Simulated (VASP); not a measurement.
# SnO3 (Pmmm) in VASP: further runs, part 2 of 2

VASP 6.6.1.

**3. Single point, PBE**

Contents of INCAR:

```
ALGO     = Normal         # electronic algorithm
EDIFF    = 1E-6           # SCF threshold, eV
ENCUT    = 520            # plane-wave cutoff, eV
GGA      = PE             # functional
ISIF     = 2              # what is computed and relaxed
ISMEAR   = 0              # smearing method
LASPH    = True           # aspherical terms in the spheres
LCHARG   = False          # write CHGCAR
LREAL    = False          # projectors in reciprocal space
LWAVE    = False          # write WAVECAR
NBANDS   = 24             # bands
NELM     = 80             # most SCF steps
PREC     = Accurate       # precision mode
SIGMA    = 0.1            # smearing width, eV
```

Contents of KPOINTS:

```
k-points
0
Gamma
  10 10 10
```

Contents of POSCAR:

```
SnO3
1.0
    3.5492955696      0.0000000000      0.0000000000
    0.0000000000      3.8764907484      0.0000000000
    0.0000000000      0.0000000000      4.0373745795
Sn O
1 3
Direct
    0.0000000000      0.5000000000      0.5000000000
    0.5000000000      0.5000000000      0.8199452364
    0.5000000000      0.5000000000      0.1800547636
    0.0000000000      0.0000000000      0.5000000000
```

Potentials or basis: VASP PAW PBE potentials, release 64 (Sn_d, O).

Run with:

```sh
$ cat potpaw_PBE.64/Sn_d/POTCAR potpaw_PBE.64/O/POTCAR > POTCAR
$ mpirun -np 1 vasp_std > vasp.out
```

OUTCAR:

```text
EDIFF = 1E-6
   ENCUT = 520
   GGA = PE
   ISIF = 2
   ISMEAR = 0
   LASPH = True
   LREAL = False
   NELM = 80
   PREC = Accurate

 ion  position               nearest neighbor table
   1  0.000  0.500  0.500-   4 1.94   4 1.94   2 2.19   3 2.19   2 2.19   3 2.19
   2  0.500  0.500  0.820-   3 1.45   1 2.19   1 2.19
   3  0.500  0.500  0.180-   2 1.45   1 2.19   1 2.19
   4  0.000  0.000  0.500-   1 1.94   1 1.94

  LATTYP: Found a simple orthorhombic cell.
 ALAT       =     3.5492955696
 B/A-ratio  =     1.0921859486
 C/A-ratio  =     1.1375143322

  Lattice vectors:

 A1 = (   3.5492955696,   0.0000000000,   0.0000000000)
 A2 = (   0.0000000000,   3.8764907484,   0.0000000000)
 A3 = (   0.0000000000,   0.0000000000,   4.0373745795)

Analysis of symmetry for initial positions (statically):
=====================================================================
 Subroutine PRICEL returns:
 Original cell was already a primitive cell.

 Routine SETGRP: Setting up the symmetry group for a
 simple orthorhombic supercell.

 Subroutine GETGRP returns: Found  8 space group operations
 (whereof  8 operations were pure point group operations)
 out of a pool of  8 trial point group operations.

The static configuration has the point symmetry D_2h.

Analysis of symmetry for dynamics (positions and initial velocities):
=====================================================================
 Subroutine PRICEL returns:
 Original cell was already a primitive cell.

 Routine SETGRP: Setting up the symmetry group for a
 simple orthorhombic supercell.

 Subroutine GETGRP returns: Found  8 space group operations
 (whereof  8 operations were pure point group operations)
 out of a pool of  8 trial point group operations.

The dynamic configuration has the point symmetry D_2h.

 Subroutine INISYM returns: Found  8 space group operations
 (whereof  8 operations are pure point group operations),
 and found     1 'primitive' translations

----------------------------------------------------------------------------------------

                                     Primitive cell

  volume of cell :      55.5495

  direct lattice vectors                    reciprocal lattice vectors
     3.549295570  0.000000000  0.000000000     0.281746048  0.000000000  0.000000000
     0.000000000  3.876490748  0.000000000     0.000000000  0.257965274  0.000000000
     0.000000000  0.000000000  4.037374579     0.000000000  0.000000000  0.247685713

  length of vectors
     3.549295570  3.876490748  4.037374579     0.281746048  0.257965274  0.247685713

  position of ions in fractional coordinates (direct lattice)
     0.000000000  0.500000000  0.500000000
     0.500000000  0.500000000  0.819945236
     0.500000000  0.500000000  0.180054764
     0.000000000  0.000000000  0.500000000

  ion indices of the primitive-cell ions
   primitive index   ion index
                 1           1
                 2           2
                 3           3
                 4           4

----------------------------------------------------------------------------------------

 KPOINTS: k-points

Automatic generation of k-mesh.
 Grid dimensions read from file:
 generate k-points for:   10   10   10

 Generating k-lattice:

  Cartesian coordinates                     Fractional coordinates (reciprocal lattice)
     0.028174605  0.000000000  0.000000000     0.100000000  0.000000000  0.000000000
     0.000000000  0.025796527  0.000000000     0.000000000  0.100000000  0.000000000
     0.000000000  0.000000000  0.024768571     0.000000000  0.000000000  0.100000000

  Length of vectors
     0.028174605  0.025796527  0.024768571

  Shift w.r.t. Gamma in fractional coordinates (k-lattice)
     0.000000000  0.000000000  0.000000000

 Subroutine IBZKPT returns following result:
 ===========================================

 Found    216 irreducible k-points:

 Following reciprocal coordinates:
            Coordinates               Weight
  0.000000  0.000000  0.000000      1.000000
  0.100000  0.000000  0.000000      2.000000
  0.200000  0.000000  0.000000      2.000000
  0.300000  0.000000  0.000000      2.000000
  0.400000  0.000000  0.000000      2.000000
  0.500000  0.000000  0.000000      1.000000
[... 16 lines left out ...]
  0.400000  0.300000  0.000000      4.000000
  0.500000  0.300000  0.000000      2.000000
 [... further k-points ...]
   k-points           NKPTS =    216   k-points in BZ     NKDIM =    216   number of bands    NBANDS=     24
   number of dos      NEDOS =    301   number of ions     NIONS =      4
   total plane-waves  NPLWV =  25200
   dimension x,y,z NGX =    28 NGY =   30 NGZ =   30
   dimension x,y,z NGXF=    56 NGYF=   60 NGZF=   60
   ions per type =               1   3
   NGX,Y,Z   is equivalent  to a cutoff of  13.11, 12.87, 12.35 a.u.
   NGXF,Y,Z  is equivalent  to a cutoff of  26.23, 25.73, 24.71 a.u.
 SYSTEM =  unknown system
   PREC   = accura    normal or accurate (medium, high low for compatibility)
   ISTART =      0    job   : 0-new  1-cont  2-samecut
   ICHARG =      2    charge: 1-file 2-atom 10-const
   ISPIN  =      1    spin polarized calculation?
   LNONCOLLINEAR =      F non collinear calculations
   LSORBIT =      F    spin-orbit coupling
   LASPH  =      T    aspherical Exc in radial PAW
   ENCUT  =  520.0 eV  38.22 Ry    6.18 a.u.   6.60  7.21  7.51*2*pi/ulx,y,z
   NELM   =     80;   NELMIN=  2; NELMDL= -5     # of ELM steps
   EDIFF  = 0.1E-05   stopping-criterion for ELM
   LREAL  =      F    real-space projection
   EDIFFG = 0.1E-04   stopping-criterion for IOM
   NSW    =      0    number of steps for IOM
   IBRION =     -1    ionic relax: 0-MD 1-quasi-New 2-CG
   NFREE  =      0    steps in history (QN), initial steepest desc. (CG)
   ISIF   =      2    stress and relaxation
   ISYM   =      2    0-nonsym 1-usesym 2-fastsym
   POTIM  = 0.5000    time-step for ionic-motion
   TEBEG  =    0.0;   TEEND  =   0.0 temperature during run
   PSTRESS=    0.0 pullay stress
   NELECT =      32.0000    total number of electrons
   NUPDOWN=      -1.0000    fix difference up-down
   EMIN   =  10.00;   EMAX   =-10.00  energy-range for DOS
   EFERMI =   0.00;   METHOD = LEGACY
   ISMEAR =     0;   SIGMA  =   0.10  broadening in eV -4-tet -1-fermi 0-gaus
   EFERMI_NEDOS =   21; number of points for ismear=-14 and -15
   IALGO  =     38    algorithm
   IMIX   =      4    mixing-type and parameters
     AMIX     =   0.40;   BMIX     =  1.00
     AMIX_MAG =   1.60;   BMIX_MAG =  1.00
  volume/ion in A,a.u.               =      13.89        93.72
  Fermi-wavevector in a.u.,A,eV,Ry     =   1.362171  2.574129 25.245729  1.855509
  Thomas-Fermi vector in A             =   2.488683
   LORBIT       =      0    0 simple, 1 ext, 2 COOP (PROOUT), +10 PAW based schemes
   GGA     = PE    functional components
   LHFCALC =     F    Hartree Fock is set to
   AEXX    =    0.0000 exact exchange contribution
   IVDW    =     0    specifies the selected vdW correction
   LEPSILON=     F    determine dielectric tensor
   LRPA    =     F    only Hartree local field effects (RPA)
 non-spin polarized calculation
 Gauss-broadening in eV      SIGMA  =   0.10
  energy-cutoff  :      520.00
  volume of cell :       55.55
 maximum number of plane-waves:      1521
 NGX is ok and might be reduce to    28

 number of electron      32.0000018 magnetization

 Free energy of the ion-electron system (eV)
  ---------------------------------------------------
  ext. energy  EPLUGINS =         0.00000000
  ---------------------------------------------------
  free energy    TOTEN  =       -21.22718617 eV

  energy without entropy =      -21.22395105  energy(sigma->0) =      -21.22556861

 E-fermi :   3.6699     XC(G=0):  -9.7509

 val. band max:        3.6477358820   @ k =   0.1000   0.1000   0.5000
 cond. band min:       3.6703645991   @ k =   0.0000   0.4000   0.0000
 fundamental gap:      0.0226287172
 Fermi energy:         3.6699172335

 k-point     1 :       0.0000    0.0000    0.0000
  band No.  band energies     occupation
      1     -18.9661      2.00000
      2     -18.1573      2.00000
      3     -17.7860      2.00000
      4     -17.7327      2.00000
      5     -17.5187      2.00000
      6     -17.4526      2.00000
[... 16 lines left out ...]
     23      15.1878      0.00000
     24      19.0791      0.00000
[... 598 lines left out ...]
      2     -18.0509      2.00000
      3     -18.0394      2.00000
      4     -17.7210      2.00000
      5     -17.5326      2.00000
      6     -17.5059      2.00000
[... 16 lines left out ...]
     23      14.9587      0.00000
     24      17.7769      0.00000

 [... further k-points ...]
[... 5 lines left out ...]
  --------------------------------------------------------------------------------------
  -------------------------------------------------------------------------------------
  Total        0.0561453      0.1475869      0.2751445      0.0000000      0.0000000      0.0000000
  in kB        1.6193630      4.2567522      7.9358135      0.0000000      0.0000000      0.0000000
  external PRESSURE =       4.6039762 kB  Pullay stress =       0.0000000 kB

 VOLUME and BASIS-vectors are now :
 -----------------------------------------------------------------------------
  energy-cutoff  :      520.00
  volume of cell :       55.55
      direct lattice vectors                 reciprocal lattice vectors
     3.549295570  0.000000000  0.000000000     0.281746048  0.000000000  0.000000000
     0.000000000  3.876490748  0.000000000     0.000000000  0.257965274  0.000000000
     0.000000000  0.000000000  4.037374579     0.000000000  0.000000000  0.247685713

 POSITION                                       TOTAL-FORCE (eV/Angst)
 -----------------------------------------------------------------------------------
      0.00000      1.93825      2.01869         0.000000      0.000000      0.000000
      1.77465      1.93825      3.31043         0.000000      0.000000     -0.151949
      1.77465      1.93825      0.72695         0.000000      0.000000      0.151949
      0.00000      0.00000      2.01869         0.000000      0.000000      0.000000
 -----------------------------------------------------------------------------------
    total drift:                               -0.000000      0.000000      0.000000

  FREE ENERGIE OF THE ION-ELECTRON SYSTEM (eV)
  ---------------------------------------------------
  free  energy   TOTEN  =       -21.2271861657 eV

  energy  without entropy=      -21.2239510494  energy(sigma->0) =      -21.22556861
```

It took 2.2 min on 1 thread of Intel Xeon 6975P-C (Granite Rapids), shared host; peak memory 0.35 GiB.

Results:

- Free energy: -21.2272 eV
- Pressure: 0.5 GPa
- Largest force: 0.152 eV/Å
- Band gap on the k mesh: zero (bands 16 and 17 overlap by 0.74 eV)

Forces on the atoms (eV/Å):
```
Sn   0.000  0.000  0.000
O    0.000  0.000 -0.152
O    0.000  0.000  0.152
O    0.000  0.000  0.000
```

Caveat: semilocal functionals underestimate gaps, and a narrow one can read as zero; spin-orbit coupling is left out, which moves the levels of the heavy elements.

The gap in the log of VASP goes by the Fermi energy; the results here count the filled bands.